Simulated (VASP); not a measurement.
# EuMn (Pm-3m) in VASP: notebook

Runs on EuMn. Level: PBEsol. Tasks: single point.

Everything below comes from runs of VASP 6.6.1. Logs are shortened: lines on timing, memory, paths and dates and some standing lists are left out, and cuts for length are marked.

### Step 1. The cell of the first run

The structure is cubic, space group Pm-3m (No. 221). The conventional cell has a = 3.519 Å, b = 3.519 Å, c = 3.519 Å, α = 90.00°, β = 90.00°, γ = 90.00°. Eu (site symmetry m-3m) has 8 Mn at 3.05 Å and 6 Eu at 3.52 Å within 4.0 Å. Mn (site symmetry m-3m) has 8 Eu at 3.05 Å and 6 Mn at 3.52 Å within 4.0 Å.

### Step 2. Single point, PBEsol, collinear spin, ferrimagnetic start

INCAR reads:

```
SYSTEM = EuMn
PREC     = Accurate       ! precision mode
ENCUT    = 520            ! plane-wave cutoff, eV
EDIFF    = 1E-6           ! SCF threshold, eV
ISMEAR   = 0              ! smearing method
SIGMA    = 0.05           ! smearing width, eV
LREAL    = .False.        ! projectors in reciprocal space
LASPH    = .True.         ! aspherical terms in the spheres
NELM     = 150            ! most SCF steps
ALGO     = Normal         ! electronic algorithm
ISIF     = 2              ! what is computed and relaxed
LWAVE    = .False.        ! write WAVECAR
LCHARG   = .False.        ! write CHGCAR
ISPIN    = 2              ! spin polarisation
MAGMOM   = 7.4 -3.89      ! initial moments
LORBIT   = 11             ! projections on sites
LMAXMIX  = 6              ! l up to which the mixer works
GGA      = PS             ! functional
NBANDS   = 26             ! bands
```

KPOINTS reads:

```
regular mesh
0
Gamma
  8 8 8
  0 0 0
```

POSCAR reads:

```
EuMn
1.0
    3.5186474472      0.0000000000      0.0000000000
    0.0000000000      3.5186474472      0.0000000000
    0.0000000000      0.0000000000      3.5186474472
Eu Mn
1 1
Direct
    0.0000000000      0.0000000000      0.0000000000
    0.5000000000      0.5000000000      0.5000000000
```

Potentials or basis: VASP PAW PBE potentials, release 64 (Eu, Mn_pv).

On the command line:

```bash
$ cat potpaw_PBE.64/Eu/POTCAR potpaw_PBE.64/Mn_pv/POTCAR > POTCAR
$ mpirun -np 1 vasp_std > vasp.out
```

OUTCAR:

```text
SYSTEM = EuMn
   PREC = Accurate
   ENCUT = 520
   EDIFF = 1E-6
   ISMEAR = 0
   LREAL = .False.
   LASPH = .True.
   NELM = 150
   ISIF = 2
   ISPIN = 2
   LORBIT = 11
   GGA = PS

 ion  position               nearest neighbor table
   1  0.000  0.000  0.000-   2 3.05   2 3.05   2 3.05   2 3.05   2 3.05   2 3.05   2 3.05   2 3.05

   2  0.500  0.500  0.500-   1 3.05   1 3.05   1 3.05   1 3.05   1 3.05   1 3.05   1 3.05   1 3.05

  LATTYP: Found a simple cubic cell.
 ALAT       =     3.5186474472

  Lattice vectors:

 A1 = (   3.5186474472,   0.0000000000,   0.0000000000)
 A2 = (   0.0000000000,   3.5186474472,   0.0000000000)
 A3 = (   0.0000000000,   0.0000000000,   3.5186474472)

Analysis of symmetry for initial positions (statically):
=====================================================================
 Subroutine PRICEL returns:
 Original cell was already a primitive cell.

 Routine SETGRP: Setting up the symmetry group for a
 simple cubic supercell.

 Subroutine GETGRP returns: Found 48 space group operations
 (whereof 48 operations were pure point group operations)
 out of a pool of 48 trial point group operations.

The static configuration has the point symmetry O_h .

Analysis of symmetry for dynamics (positions and initial velocities):
=====================================================================
 Subroutine PRICEL returns:
 Original cell was already a primitive cell.

 Routine SETGRP: Setting up the symmetry group for a
 simple cubic supercell.

 Subroutine GETGRP returns: Found 48 space group operations
 (whereof 48 operations were pure point group operations)
 out of a pool of 48 trial point group operations.

The dynamic configuration has the point symmetry O_h .

Analysis of structural, dynamic, and magnetic symmetry:
=====================================================================
 Subroutine PRICEL returns:
 Original cell was already a primitive cell.

 Routine SETGRP: Setting up the symmetry group for a
 simple cubic supercell.

 Subroutine GETGRP returns: Found 48 space group operations
 (whereof 48 operations were pure point group operations)
 out of a pool of 48 trial point group operations.

The overall configuration has the point symmetry O_h .

 Subroutine INISYM returns: Found 48 space group operations
 (whereof 48 operations are pure point group operations),
 and found     1 'primitive' translations

----------------------------------------------------------------------------------------

                                     Primitive cell

  volume of cell :      43.5640

  direct lattice vectors                    reciprocal lattice vectors
     3.518647447  0.000000000  0.000000000     0.284200112  0.000000000  0.000000000
     0.000000000  3.518647447  0.000000000     0.000000000  0.284200112  0.000000000
     0.000000000  0.000000000  3.518647447     0.000000000  0.000000000  0.284200112

  length of vectors
     3.518647447  3.518647447  3.518647447     0.284200112  0.284200112  0.284200112

  position of ions in fractional coordinates (direct lattice)
     0.000000000  0.000000000  0.000000000
     0.500000000  0.500000000  0.500000000

  ion indices of the primitive-cell ions
   primitive index   ion index
                 1           1
                 2           2

----------------------------------------------------------------------------------------

 KPOINTS: regular mesh

Automatic generation of k-mesh.
 Grid dimensions read from file:
 generate k-points for:    8    8    8

 Generating k-lattice:

  Cartesian coordinates                     Fractional coordinates (reciprocal lattice)
     0.035525014  0.000000000  0.000000000     0.125000000  0.000000000  0.000000000
     0.000000000  0.035525014  0.000000000     0.000000000  0.125000000  0.000000000
     0.000000000  0.000000000  0.035525014     0.000000000  0.000000000  0.125000000

  Length of vectors
     0.035525014  0.035525014  0.035525014

  Shift w.r.t. Gamma in fractional coordinates (k-lattice)
     0.000000000  0.000000000  0.000000000

 Subroutine IBZKPT returns following result:
 ===========================================

 Found     35 irreducible k-points:

 Following reciprocal coordinates:
            Coordinates               Weight
  0.000000  0.000000  0.000000      1.000000
  0.125000  0.000000  0.000000      6.000000
  0.250000  0.000000  0.000000      6.000000
  0.375000  0.000000  0.000000      6.000000
  0.500000  0.000000  0.000000      3.000000
  0.125000  0.125000  0.000000     12.000000
[... 16 lines left out ...]
  0.375000  0.375000  0.125000     24.000000
  0.500000  0.375000  0.125000     24.000000
 [... further k-points ...]
   k-points           NKPTS =     35   k-points in BZ     NKDIM =     35   number of bands    NBANDS=     26
   number of dos      NEDOS =    301   number of ions     NIONS =      2
   total plane-waves  NPLWV =  21952
   dimension x,y,z NGX =    28 NGY =   28 NGZ =   28
   dimension x,y,z NGXF=    56 NGYF=   56 NGZF=   56
   ions per type =               1   1
   NGX,Y,Z   is equivalent  to a cutoff of  13.23, 13.23, 13.23 a.u.
   NGXF,Y,Z  is equivalent  to a cutoff of  26.46, 26.46, 26.46 a.u.
 SYSTEM =  EuMn
   PREC   = accura    normal or accurate (medium, high low for compatibility)
   ISTART =      0    job   : 0-new  1-cont  2-samecut
   ICHARG =      2    charge: 1-file 2-atom 10-const
   ISPIN  =      2    spin polarized calculation?
   LNONCOLLINEAR =      F non collinear calculations
   LSORBIT =      F    spin-orbit coupling
   LASPH  =      T    aspherical Exc in radial PAW
   ENCUT  =  520.0 eV  38.22 Ry    6.18 a.u.   6.54  6.54  6.54*2*pi/ulx,y,z
   NELM   =    150;   NELMIN=  2; NELMDL= -5     # of ELM steps
   EDIFF  = 0.1E-05   stopping-criterion for ELM
   LREAL  =      F    real-space projection
   EDIFFG = 0.1E-04   stopping-criterion for IOM
   NSW    =      0    number of steps for IOM
   IBRION =     -1    ionic relax: 0-MD 1-quasi-New 2-CG
   NFREE  =      0    steps in history (QN), initial steepest desc. (CG)
   ISIF   =      2    stress and relaxation
   ISYM   =      2    0-nonsym 1-usesym 2-fastsym
   POTIM  = 0.5000    time-step for ionic-motion
   TEBEG  =    0.0;   TEEND  =   0.0 temperature during run
   PSTRESS=    0.0 pullay stress
   NELECT =      30.0000    total number of electrons
   NUPDOWN=      -1.0000    fix difference up-down
   EMIN   =  10.00;   EMAX   =-10.00  energy-range for DOS
   EFERMI =   0.00;   METHOD = LEGACY
   ISMEAR =     0;   SIGMA  =   0.05  broadening in eV -4-tet -1-fermi 0-gaus
   EFERMI_NEDOS =   21; number of points for ismear=-14 and -15
   IALGO  =     38    algorithm
   IMIX   =      4    mixing-type and parameters
     AMIX     =   0.40;   BMIX     =  1.00
     AMIX_MAG =   1.60;   BMIX_MAG =  1.00
  volume/ion in A,a.u.               =      21.78       146.99
  Fermi-wavevector in a.u.,A,eV,Ry     =   1.445682  2.731943 28.436135  2.089997
  Thomas-Fermi vector in A             =   2.563836
   LORBIT       =     11    0 simple, 1 ext, 2 COOP (PROOUT), +10 PAW based schemes
   GGA     = PS    functional components
   LHFCALC =     F    Hartree Fock is set to
   AEXX    =    0.0000 exact exchange contribution
   IVDW    =     0    specifies the selected vdW correction
   LEPSILON=     F    determine dielectric tensor
   LRPA    =     F    only Hartree local field effects (RPA)
 spin polarized calculation
 Gauss-broadening in eV      SIGMA  =   0.05
  energy-cutoff  :      520.00
  volume of cell :       43.56
 maximum number of plane-waves:      1208
 NGX is ok and might be reduce to    28
   NGX = 13   NGY = 13   NGZ = 13

 number of electron      30.0000019 magnetization       3.5591168

 Free energy of the ion-electron system (eV)
  ---------------------------------------------------
  ext. energy  EPLUGINS =         0.00000000
  ---------------------------------------------------
  free energy    TOTEN  =       -20.63825102 eV

  energy without entropy =      -20.63691648  energy(sigma->0) =      -20.63758375

 E-fermi :   4.6854     XC(G=0): -11.2228

 val. band max:        4.6283769617   @ k =   0.5000   0.3750   0.1250
 cond. band min:       4.7141513543   @ k =   0.5000   0.3750   0.0000
 fundamental gap:      0.0857743926
 Fermi energy:         4.6853800938

 spin component 1

 k-point     1 :       0.0000    0.0000    0.0000
  band No.  band energies     occupation
      1     -41.2061      1.00000
      2     -41.2061      1.00000
      3     -41.2061      1.00000
      4     -36.4905      1.00000
      5     -14.9468      1.00000
      6     -14.9468      1.00000
[... 18 lines left out ...]
     25      11.0242      0.00000
     26      12.2333      0.00000
[... 644 lines left out ...]
      4     -36.4058      1.00000
      5     -15.5212      1.00000
      6     -15.4180      1.00000
[... 18 lines left out ...]
     25      10.2774      0.00000
     26      12.3699      0.00000

 [... further k-points ...]

 spin component 2

 k-point     1 :       0.0000    0.0000    0.0000
  band No.  band energies     occupation
      1     -44.8146      1.00000
      2     -44.8146      1.00000
      3     -44.8146      1.00000
      4     -33.4723      1.00000
      5     -12.6575      1.00000
      6     -12.6575      1.00000
[... 18 lines left out ...]
     25      11.9490      0.00000
     26      12.5039      0.00000
[... 644 lines left out ...]
      4     -33.3691      1.00000
      5     -13.3346      1.00000
      6     -13.2108      1.00000
[... 18 lines left out ...]
     25      10.5944      0.00000
     26      13.7392      0.00000

 [... further k-points ...]

------------------------ aborting loop because EDIFF is reached ----------------------------------------

  FORCE on cell =-STRESS in cart. coord.  units (eV):
  Direction    XX          YY          ZZ          XY          YZ          ZX
  --------------------------------------------------------------------------------------
  -------------------------------------------------------------------------------------
  Total       -0.0132314     -0.0132314     -0.0132314     -0.0000000      0.0000000     -0.0000000
  in kB       -0.4866189     -0.4866189     -0.4866189     -0.0000000      0.0000000     -0.0000000
  external PRESSURE =      -0.4866189 kB  Pullay stress =       0.0000000 kB

 VOLUME and BASIS-vectors are now :
 -----------------------------------------------------------------------------
  energy-cutoff  :      520.00
  volume of cell :       43.56
      direct lattice vectors                 reciprocal lattice vectors
     3.518647447  0.000000000  0.000000000     0.284200112  0.000000000  0.000000000
     0.000000000  3.518647447  0.000000000     0.000000000  0.284200112  0.000000000
     0.000000000  0.000000000  3.518647447     0.000000000  0.000000000  0.284200112

 POSITION                                       TOTAL-FORCE (eV/Angst)
 -----------------------------------------------------------------------------------
      0.00000      0.00000      0.00000         0.000000      0.000000      0.000000
      1.75932      1.75932      1.75932         0.000000      0.000000      0.000000
 -----------------------------------------------------------------------------------
    total drift:                                0.000000      0.000000      0.000000

  FREE ENERGIE OF THE ION-ELECTRON SYSTEM (eV)
  ---------------------------------------------------
  free  energy   TOTEN  =       -20.6382510196 eV

  energy  without entropy=      -20.6369164754  energy(sigma->0) =      -20.63758375

 total charge

# of ion       s       p       d       f       tot
--------------------------------------------------
    1        2.086   5.664   0.584   6.459  14.793
    2        0.398   6.134   4.999   0.000  11.530
--------------------------------------------------
tot          2.484  11.798   5.583   6.459  26.323

 magnetization (x)

# of ion       s       p       d       f       tot
--------------------------------------------------
    1        0.017  -0.091   0.240   6.417   6.582
    2       -0.053   0.027  -3.435   0.000  -3.461
--------------------------------------------------
tot         -0.036  -0.064  -3.195   6.417   3.121
```

It took 2.2 min on 1 thread of Intel Xeon Platinum 8259CL at 2.50GHz (Skylake/Cascade Lake), shared host; peak memory 0.23 GiB.

Results:

- Free energy: -20.6383 eV
- Pressure: 0.0 GPa
- Net moment: 3.56 μB per cell
- Site moments: Eu +6.58; Mn -3.46 μB
- Valence electrons inside the program's atomic spheres: Eu 14.79; Mn 11.53

Caveat: the PAW data sets were made with another functional, which shifts forces and pressure a little; spin-orbit coupling is left out, which moves the levels of the heavy elements; without U or exact exchange the f levels are misplaced, which can close gaps and shift moments and volumes. The state reached can hang on the start; a lower one may exist.

[end of part 1 of 3]
